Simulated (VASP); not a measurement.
# Al17O24 (a cell with a defect) in VASP: notebook, part 2 of 2

VASP 6.6.1. The steps go on from the part before.

### Step 3. Single point, PBE

File INCAR:

```
SYSTEM = Al17O24
  PREC = Accurate
  ENCUT = 520
  EDIFF = 1E-6
  ISMEAR = -1
  SIGMA = 0.01
  LREAL = Auto
  LASPH = .True.
  NELM = 120
  ALGO = Normal
  ISIF = 2
  LWAVE = .False.
  LCHARG = .False.
  GGA = PE
  NELECT = 194.0
  NBANDS = 124
  GGA_COMPAT = .False.
```

File KPOINTS:

```
regular mesh
0
Gamma
  1 1 1
  0 0 0
```

File POSCAR:

```
Al17O24
1.0
    2.4039417600      1.3879164200      4.3742070900
   -4.8078835200      2.7758328500      8.7484141900
    0.0000000000     -5.5516656900      8.7484141900
Al O
17 24
Direct
    0.5604261552      0.2962178331      0.3917539305
    0.8426527496      0.4374180708      0.4138545377
    0.1520525465      0.0677685857      0.0835969812
    0.4193809191      0.1532479524      0.1885434792
    0.6272035603      0.3312349028      0.8086390815
    0.8397425725      0.4394035814      0.8850240045
    0.1252498292      0.0713815743      0.5834228490
    0.3187559732      0.1584368240      0.7100917112
    0.6627903749      0.8183081899      0.3226538663
    0.8546493102      0.9245698546      0.4306578096
    0.1733952907      0.5940217080      0.0532575551
    0.3548797949      0.6785173445      0.1785361879
    0.6514396856      0.8184218790      0.8224357207
    0.8411945144      0.9296998571      0.9278057020
    0.1482881057      0.5801115934      0.5650470489
    0.3476835239      0.6826215587      0.6638814771
    0.8977964912      0.3833727397      0.1308528246
    0.4549359945      0.0192547583      0.3891657474
    0.9889718685      0.1150507852      0.2735352107
    0.1569270410      0.3713162891      0.2042204328
    0.7724953509      0.2149935266      0.0248905614
    0.1789797224      0.2778873122      0.4898639034
    0.5877505080      0.5259705191      0.0468772510
    0.4402965897      0.0182218139      0.8918014615
    0.9203282797      0.1275643601      0.7847072060
    0.0512904071      0.3736159880      0.7122216199
    0.7118668233      0.2053130822      0.5555888310
    0.2162322601      0.3039715404      0.9591473603
    0.5483742253      0.4800512930      0.6121355157
    0.4402596756      0.5314932462      0.3783759978
    0.9682152132      0.6270072832      0.2651527107
    0.0557925207      0.8708259992      0.2281116770
    0.7576536288      0.7123702527      0.0363614584
    0.2583555727      0.7890773007      0.4593193784
    0.5683467811      0.9774451776      0.1217436893
    0.4311131777      0.5280217294      0.8625438540
    0.9465433331      0.6365911390      0.7527197895
    0.0455881804      0.8699924433      0.7279673188
    0.7524877093      0.7147620391      0.5283720525
    0.2359811939      0.8009276911      0.9584672180
    0.5403224415      0.9778994565      0.6271827265
```

Potentials or basis: VASP PAW PBE potentials, release 64 (Al, O).

Command:

```
$ cat potpaw_PBE.64/Al/POTCAR potpaw_PBE.64/O/POTCAR > POTCAR
$ mpirun -np 1 vasp_gam > vasp.out
```

Run time: 3.8 min. Hardware: 1 thread of Intel Xeon 8481C, shared host; peak memory 0.49 GiB.

The run converged. Its results:

- Free energy: -302.0420 eV
- Largest force: 0.059 eV/Å

Forces in eV/Å, atoms in the order of the input:
```
Al  -0.034  0.031  0.026
Al   0.019  0.023  0.012
Al   0.012  0.005 -0.019
Al  -0.001 -0.001  0.002
Al   0.006  0.003 -0.014
Al   0.012  0.007 -0.003
Al  -0.013  0.003 -0.013
Al  -0.006  0.025 -0.013
Al  -0.005  0.000  0.004
Al  -0.013 -0.007  0.021
Al   0.002  0.017  0.007
Al  -0.004  0.013 -0.004
Al  -0.004 -0.009 -0.008
Al  -0.008  0.006  0.015
Al  -0.006 -0.008 -0.001
Al  -0.007  0.008  0.016
Al   0.047  0.015  0.003
O   -0.014  0.001 -0.003
O   -0.002  0.006 -0.011
O   -0.002 -0.023  0.039
O   -0.006  0.003  0.004
O    0.004 -0.052 -0.013
O   -0.059 -0.001 -0.007
O   -0.005 -0.004  0.007
O    0.002 -0.005 -0.002
O    0.013  0.010 -0.005
O    0.022  0.003  0.005
O    0.011 -0.003 -0.003
O    0.004 -0.007 -0.001
O    0.015  0.008 -0.017
O    0.000 -0.010 -0.008
O   -0.001  0.001  0.001
O    0.009 -0.008 -0.010
O   -0.003  0.006 -0.002
O    0.002 -0.006 -0.007
O   -0.014 -0.016  0.000
O   -0.005 -0.010  0.010
O    0.006 -0.011 -0.003
O    0.013 -0.010 -0.008
O    0.005 -0.003  0.010
O    0.010 -0.001 -0.007
```

Levels at points of the mesh, in eV from the Fermi level:
```
           k point  band 93  band 94  band 95  band 96  band 97  band 98  band 99  band 100  band 101  band 102
(0.00, 0.00, 0.00)    -4.29    -4.23    -4.13    -4.03    -0.34     1.90     3.49      3.89      3.95      4.45
```

Caveat: the k points lie up to 1.22 Å⁻¹ apart, too coarse for converged energies, forces and pressures; the cell carries a net charge on a neutralising background, which shifts energy and pressure; the cell is charged against a uniform background, so pressure and absolute levels hang on convention.

### Step 4. Single point, PBE, collinear spin

File INCAR:

```
SYSTEM = Al17O24
  ALGO = Normal
  EDIFF = 1E-6
  ENCUT = 520
  GGA = PE
  GGA_COMPAT = .FALSE.
  ISIF = 2
  ISMEAR = -1
  ISPIN = 2
  LASPH = .TRUE.
  LCHARG = .FALSE.
  LORBIT = 11
  LREAL = Auto
  LWAVE = .FALSE.
  MAGMOM = 0.01 0 0 0.02 0 0 0 0 0 0 0.06 0 0 0 0 0 0.05 0 0 0.09 0 0 0.04 0 0 0 0.01 0.01 0 0 0 0 0.02 0 0.01 0.09 0 0 0 0 0
  NBANDS = 128
  NELM = 200
  NUPDOWN = 1.0
  PREC = Accurate
  SIGMA = 0.01
```

File KPOINTS:

```
k-points
0
G
  1 1 1
  0 0 0
```

File POSCAR:

```
Al17O24
1.0
    2.4039417600      1.3879164200      4.3742070900
   -4.8078835200      2.7758328500      8.7484141900
    0.0000000000     -5.5516656900      8.7484141900
Al O
17 24
Direct
    0.6540619835      0.3087212719      0.3290893430
    0.8677568944      0.4182647162      0.4172657561
    0.1356529890      0.0689124193      0.0823639955
    0.3756643102      0.1516784090      0.1932586785
    0.6573221712      0.3259322341      0.7933942501
    0.8148156859      0.4186235889      0.9183101909
    0.1473998392      0.0680130098      0.5764135635
    0.3570831304      0.1741702030      0.6740281422
    0.6487578457      0.8205974752      0.3291457369
    0.8509904831      0.9198880425      0.4338710661
    0.0918449024      0.6393438576      0.0781318175
    0.3589542873      0.6788465626      0.1917462609
    0.6376744138      0.8330734586      0.8256908320
    0.8225588018      0.9504900513      0.9202573895
    0.1602158985      0.5643846565      0.5712560739
    0.3512793910      0.6820941447      0.6666809522
    1.0733357921      0.4744735857      0.0139206393
    0.4458774909      0.0095319531      0.3907655685
    0.9406685482      0.1172059188      0.2775484781
    0.0632127066      0.3321182093      0.2447675463
    0.7438197794      0.2141286130      0.0386219083
    0.2549920766      0.2801513589      0.4615441884
    0.6098927651      0.4850395559      0.1082186770
    0.4287071322      0.0422096287      0.8749047247
    0.9491028077      0.1313920920      0.7649276980
    0.0671241391      0.3681086519      0.7167302582
    0.7514534861      0.2074936741      0.5381996244
    0.2355306139      0.2986993908      0.9552418470
    0.5585573197      0.4765232470      0.6057026749
    0.4637693757      0.5150119713      0.3760806930
    0.9535139292      0.6263820537      0.2852559229
    0.0419326839      0.8709786151      0.2338732525
    0.6787400093      0.7651165918      0.0451563886
    0.2524059607      0.7801216926      0.4679290764
    0.5489973033      0.9823319396      0.1245652527
    0.4859610485      0.5084106235      0.8431550980
    0.9355896699      0.6240190856      0.7926925337
    0.0484283340      0.8696371027      0.7310972857
    0.7576567984      0.7103572296      0.5397996586
    0.2294512463      0.8105561245      0.9586714630
    0.5531023920      0.9745739301      0.6247447911
```

Command:

```
$ cat potpaw_PBE.64/Al/POTCAR potpaw_PBE.64/O/POTCAR > POTCAR
$ mpirun -np 1 vasp_gam > vasp.out
```

Run time: 5.3 min. Hardware: 1 thread of Intel Xeon 8481C, shared host; peak memory 0.71 GiB.

Results (log left out):

```
Free energy                                           : -291.1929 eV
Pressure                                              : 20.7 GPa
Largest force                                         : 0.030 eV/Å
Net moment                                            : 1.00 μB per cell
Site moments                                          : Al +0.01, +0.02, +0.03 (each value once); O +0.01, +0.00 (each value once) μB
Valence electrons inside the program's atomic spheres : Al 0.73, 0.71, 0.78, 0.76, 0.72, 0.74, 0.94, 0.75, 0.86 (each value once); O 5.23, 5.20, 5.18, 5.11, 5.24, 5.21, 5.17, 5.22, 5.28, 5.12, 5.19 (each value once)
```

Forces in eV/Å, atoms in the order of the input:
```
Al  -0.012 -0.010 -0.007
Al   0.006  0.013  0.006
Al   0.009  0.009 -0.010
Al   0.010  0.006  0.012
Al   0.010 -0.006 -0.013
Al  -0.013  0.001  0.004
Al   0.000  0.008 -0.005
Al  -0.001 -0.003  0.003
Al   0.003  0.001 -0.010
Al   0.004 -0.006  0.003
Al   0.021  0.005  0.000
Al  -0.004  0.002 -0.010
Al  -0.009 -0.008 -0.007
Al   0.013 -0.009  0.013
Al  -0.005 -0.002 -0.008
Al   0.004  0.001  0.011
Al  -0.025  0.002  0.002
O   -0.006 -0.009  0.004
O   -0.006  0.009  0.006
O   -0.011 -0.018  0.015
O   -0.012 -0.005 -0.003
O    0.001  0.004 -0.001
O    0.010  0.015 -0.004
O   -0.012 -0.002  0.007
O    0.011  0.009  0.000
O   -0.007 -0.011  0.000
O    0.003 -0.003  0.003
O    0.029  0.000 -0.008
O    0.001  0.005  0.001
O   -0.004 -0.001 -0.006
O    0.000 -0.014  0.006
O   -0.008 -0.001  0.001
O   -0.017  0.002 -0.017
O   -0.009  0.005 -0.004
O    0.010  0.005 -0.008
O   -0.006 -0.002  0.009
O    0.009  0.000 -0.007
O    0.002 -0.002 -0.001
O    0.003 -0.011  0.010
O    0.006  0.021  0.015
O    0.005  0.001 -0.001
```

Stress tensor (GPa, compression positive):
```
21.48 -4.41 -3.99
-4.41 21.52 -0.95
-3.99 -0.95 18.99
```

Caveat: the k points lie up to 1.22 Å⁻¹ apart, too coarse for converged energies, forces and pressures; the total moment is fixed, so each spin has its own Fermi level and the state may be an excited one.

### Step 5. Single point, PBE, collinear spin

File INCAR:

```
PREC = Accurate ; ENCUT = 520
EDIFF = 1E-6 ; ISMEAR = -1
SIGMA = 0.01 ; LREAL = Auto
LASPH = T ; NELM = 200
ALGO = Normal ; ISIF = 2
LWAVE = F ; LCHARG = F
ISPIN = 2 ; MAGMOM = 0.01 0.01 0.01 0.01 0.01 0.01 0.01 0 0.01 0.01 0.01 0.01 0.01 0.01 0.01 0.01 0.01 0.01 0.01 0.01 0.01 0.01 0.01 0.01 0.01 0.01 0.01 0.02 0.01 0.01 0.01 0.01 0.01 0.01 0.01 0.01 0.01 0.01 0.01 0.01 0.01
LORBIT = 11 ; NUPDOWN = 1.0
GGA = PE ; NBANDS = 128
GGA_COMPAT = F
```

File KPOINTS:

```
regular mesh
0
Gamma
  1 1 1
```

File POSCAR:

```
Al17O24
1.0
    2.4039417600      1.3879164200      4.3742070900
   -4.8078835200      2.7758328500      8.7484141900
    0.0000000000     -5.5516656900      8.7484141900
Al O
17 24
Direct
    0.6540620342      0.3087212360      0.3290893596
    0.8677569633      0.4182647171      0.4172657025
    0.1356529085      0.0689124671      0.0823640101
    0.3756643187      0.1516783675      0.1932586949
    0.6573221693      0.3259322148      0.7933942544
    0.8148156467      0.4186235634      0.9183102129
    0.1473998799      0.0680129982      0.5764135322
    0.3570831274      0.1741702492      0.6740281464
    0.6487578189      0.8205973978      0.3291457847
    0.8509904705      0.9198880180      0.4338710818
    0.0918449489      0.6393438145      0.0781317859
    0.3589542363      0.6788466137      0.1917461859
    0.6376743394      0.8330734755      0.8256908423
    0.8225587680      0.9504901031      0.9202574048
    0.1602158685      0.5643846840      0.5712560057
    0.3512794022      0.6820942008      0.6666809448
    1.0733358741      0.4744735419      0.0139206281
    0.4458773903      0.0095319590      0.3907656089
    0.9406686676      0.1172059076      0.2775484833
    0.0632125870      0.3321182485      0.2447675491
    0.7438198291      0.2141285652      0.0386218810
    0.2549920971      0.2801514049      0.4615441473
    0.6098927725      0.4850395192      0.1082187380
    0.4287071479      0.0422096524      0.8749046552
    0.9491029535      0.1313920787      0.7649276574
    0.0671241797      0.3681086133      0.7167302793
    0.7514534404      0.2074936782      0.5381996651
    0.2355306241      0.2986993531      0.9552418484
    0.5585573957      0.4765232533      0.6057026118
    0.4637693962      0.5150118827      0.3760807426
    0.9535139314      0.6263820049      0.2852559448
    0.0419327179      0.8709785941      0.2338732359
    0.6787399194      0.7651165902      0.0451563943
    0.2524060651      0.7801216854      0.4679290381
    0.5489973352      0.9823319025      0.1245652171
    0.4859609528      0.5084106170      0.8431551136
    0.9355897517      0.6240191020      0.7926924816
    0.0484282655      0.8696371709      0.7310972504
    0.7576567697      0.7103572609      0.5397996273
    0.2294511325      0.8105561582      0.9586714829
    0.5531023388      0.9745739375      0.6247448277
```

Potentials or basis: VASP PAW PBE potentials, release 64 (Al, O).

Command:

```
$ cat potpaw_PBE.64/Al/POTCAR potpaw_PBE.64/O/POTCAR > POTCAR
$ mpirun -np 1 vasp_gam > vasp.out
```

OUTCAR:

```text
PREC = Accurate
   ENCUT = 520
   EDIFF = 1E-6
   ISMEAR = -1
   LREAL = Auto
   LASPH = T
   NELM = 200
   ISIF = 2
   ISPIN = 2
   LORBIT = 11
   NUPDOWN = 1.0
   GGA = PE

 ion  position               nearest neighbor table
   1  0.654  0.309  0.329-  22 1.80  19 1.84  20 1.88  23 2.00  30 2.00  27 2.03   2 2.67   8 2.76
                            17 2.85   4 2.88  12 2.94  10 3.17   2 3.22
   2  0.868  0.418  0.417-  22 1.82  29 1.85  30 1.93  20 1.93  31 1.94  27 2.06   1 2.67   7 2.81
                            15 2.84  11 2.86   5 3.07   1 3.22   9 3.31
   3  0.136  0.069  0.082-  21 1.84  24 1.87  32 1.87  19 1.90  35 2.00  28 2.17  14 2.75   4 2.75
                            10 2.81   6 2.85   4 3.11  12 3.15   8 3.32
   4  0.376  0.152  0.193-  20 1.76  35 1.81  18 1.82  21 1.84  19 2.07  28 2.33   9 2.64  17 2.71
                             3 2.75   1 2.88   3 3.11   7 3.13   5 3.19
   5  0.657  0.326  0.793-  25 1.77  29 1.80  36 1.82  28 1.91  26 2.02  21 2.31   6 2.60  17 2.75
                             8 2.79  16 2.84  14 3.04   2 3.07   4 3.19  15 3.33   7 3.36
   6  0.815  0.419  0.918-  36 1.80  21 1.88  26 1.92  28 1.94  23 1.95  37 2.01  17 2.48   5 2.60
                            15 2.82   3 2.85  11 3.08  17 3.14
[... 550 lines left out ...]
  energy-cutoff  :      520.00
  volume of cell :      350.27
      direct lattice vectors                 reciprocal lattice vectors
     2.403941760  1.387916420  4.374207090     0.207991728  0.120084080  0.076204287
    -4.807883520  2.775832850  8.748414190    -0.103995864  0.060042040  0.038102144
     0.000000000 -5.551665690  8.748414190    -0.000000000 -0.120084080  0.038102144

 POSITION                                       TOTAL-FORCE (eV/Angst)
 -----------------------------------------------------------------------------------
      0.08803     -0.06225      8.44083        -0.012157     -0.009894     -0.007419
      0.07507      0.04889     11.10531         0.006390      0.013329      0.005776
     -0.00522     -0.07769      1.91680         0.008923      0.008619     -0.009700
      0.17382     -0.13048      4.66089         0.010453      0.005818      0.011921
      0.01312     -2.58762     12.66759         0.009698     -0.006239     -0.012573
     -0.05392     -2.80523     15.26022        -0.012948      0.000692      0.004024
[... 33 lines left out ...]
     -3.34547     -2.75380     16.48160         0.005847      0.020614      0.015157
     -3.35601      0.00454     16.41089         0.004510      0.001401     -0.000774
 -----------------------------------------------------------------------------------
    total drift:                                0.009610     -0.007832     -0.029143

  FREE ENERGIE OF THE ION-ELECTRON SYSTEM (eV)
  ---------------------------------------------------
  free  energy   TOTEN  =      -291.1928728969 eV

  energy  without entropy=     -291.1928728969  energy(sigma->0) =     -291.19287290

 total charge

# of ion       s       p       d       tot
------------------------------------------
    1        0.329   0.397   0.000   0.726
    2        0.322   0.390   0.000   0.712
    3        0.325   0.384   0.000   0.710
    4        0.345   0.430   0.000   0.775
    5        0.344   0.419   0.000   0.763
    6        0.328   0.399   0.000   0.727
[... 33 lines left out ...]
   40        1.558   3.653   0.000   5.211
   41        1.556   3.637   0.000   5.193
--------------------------------------------------
tot         43.285  94.318   0.000 137.603

 magnetization (x)

# of ion       s       p       d       tot
------------------------------------------
    1        0.014   0.002   0.000   0.015
    2        0.016   0.001   0.000   0.017
    3        0.013   0.001   0.000   0.014
    4        0.010   0.002   0.000   0.012
    5        0.014   0.003   0.000   0.016
    6        0.019   0.003   0.000   0.022
[... 33 lines left out ...]
   40        0.011  -0.002   0.000   0.009
   41        0.012  -0.002   0.000   0.010
--------------------------------------------------
tot          0.447   0.052   0.000   0.499
```

OSZICAR:

```text
N       E                     dE             d eps       ncg     rms          rms(c)
DAV:   1     0.193802269074E+04    0.19380E+04   -0.11568E+05   512   0.153E+03
DAV:   2    -0.137097751815E+03   -0.20751E+04   -0.19781E+04   712   0.375E+02
DAV:   3    -0.322055398166E+03   -0.18496E+03   -0.18357E+03   624   0.117E+02
DAV:   4    -0.325319776520E+03   -0.32644E+01   -0.32562E+01   616   0.169E+01
DAV:   5    -0.325355196177E+03   -0.35420E-01   -0.35387E-01   616   0.185E+00    0.360E+01
DAV:   6    -0.291238052199E+03    0.34117E+02   -0.13573E+02   584   0.324E+01    0.124E+01
DAV:   7    -0.291214423729E+03    0.23628E-01   -0.41348E+00   600   0.567E+00    0.671E+00
DAV:   8    -0.291172273331E+03    0.42150E-01   -0.37917E-01   592   0.236E+00    0.210E+00
DAV:   9    -0.291188465410E+03   -0.16192E-01   -0.96098E-02   616   0.110E+00    0.662E-01
DAV:  10    -0.291191571867E+03   -0.31065E-02   -0.16416E-02   608   0.456E-01    0.447E-01
DAV:  11    -0.291192633042E+03   -0.10612E-02   -0.21614E-03   608   0.162E-01    0.218E-01
DAV:  12    -0.291192801646E+03   -0.16860E-03   -0.10931E-03   624   0.147E-01    0.850E-02
DAV:  13    -0.291192869221E+03   -0.67575E-04   -0.23023E-04   584   0.539E-02    0.249E-02
DAV:  14    -0.291192873235E+03   -0.40144E-05   -0.55703E-05   608   0.257E-02    0.993E-03
DAV:  15    -0.291192872897E+03    0.33845E-06   -0.73439E-06   608   0.976E-03
   1 F= -.29119287E+03 E0= -.29119287E+03  d E =-.886529E-12  mag=     1.0000
```

Wall time 8.3 min (1 thread of Intel Xeon (Emerald Rapids), shared host); peak memory 0.71 GiB.

Results:

```yaml
Free_energy: -291.1929 eV
Pressure: 20.7 GPa
Largest_force: 0.030 eV/Å
Net_moment: 1.00 μB per cell
Site_moments: Al +0.01, +0.02, +0.03 (each value once); O +0.01, +0.00 (each value once) μB
Valence_electrons_inside_the_program's_atomic_spheres: Al 0.73, 0.71, 0.78, 0.76, 0.72, 0.74, 0.94, 0.75, 0.86 (each value once); O 5.23, 5.20, 5.18, 5.11, 5.24, 5.21, 5.17, 5.22, 5.28, 5.12, 5.19 (each value once)
```

Forces on the atoms (eV/Å):
```
Al  -0.012 -0.010 -0.007
Al   0.006  0.013  0.006
Al   0.009  0.009 -0.010
Al   0.010  0.006  0.012
Al   0.010 -0.006 -0.013
Al  -0.013  0.001  0.004
Al   0.000  0.008 -0.005
Al  -0.001 -0.003  0.003
Al   0.003  0.001 -0.010
Al   0.004 -0.006  0.003
Al   0.021  0.005  0.000
Al  -0.004  0.002 -0.010
Al  -0.009 -0.008 -0.007
Al   0.013 -0.009  0.013
Al  -0.005 -0.002 -0.008
Al   0.004  0.001  0.011
Al  -0.025  0.002  0.002
O   -0.006 -0.009  0.004
O   -0.006  0.009  0.006
O   -0.011 -0.018  0.015
O   -0.012 -0.005 -0.003
O    0.001  0.004 -0.001
O    0.010  0.015 -0.004
O   -0.012 -0.002  0.007
O    0.011  0.009  0.000
O   -0.007 -0.011  0.000
O    0.003 -0.003  0.003
O    0.029  0.000 -0.008
O    0.001  0.005  0.001
O   -0.004 -0.001 -0.006
O    0.000 -0.014  0.006
O   -0.008 -0.001  0.001
O   -0.017  0.002 -0.017
O   -0.009  0.005 -0.004
O    0.009  0.005 -0.008
O   -0.006 -0.002  0.009
O    0.009  0.000 -0.007
O    0.002 -0.002 -0.001
O    0.003 -0.011  0.010
O    0.006  0.021  0.015
O    0.005  0.001 -0.001
```

Caveat: the k points lie up to 1.22 Å⁻¹ apart, too coarse for converged energies, forces and pressures; the total moment is fixed, so each spin has its own Fermi level and the state may be an excited one.
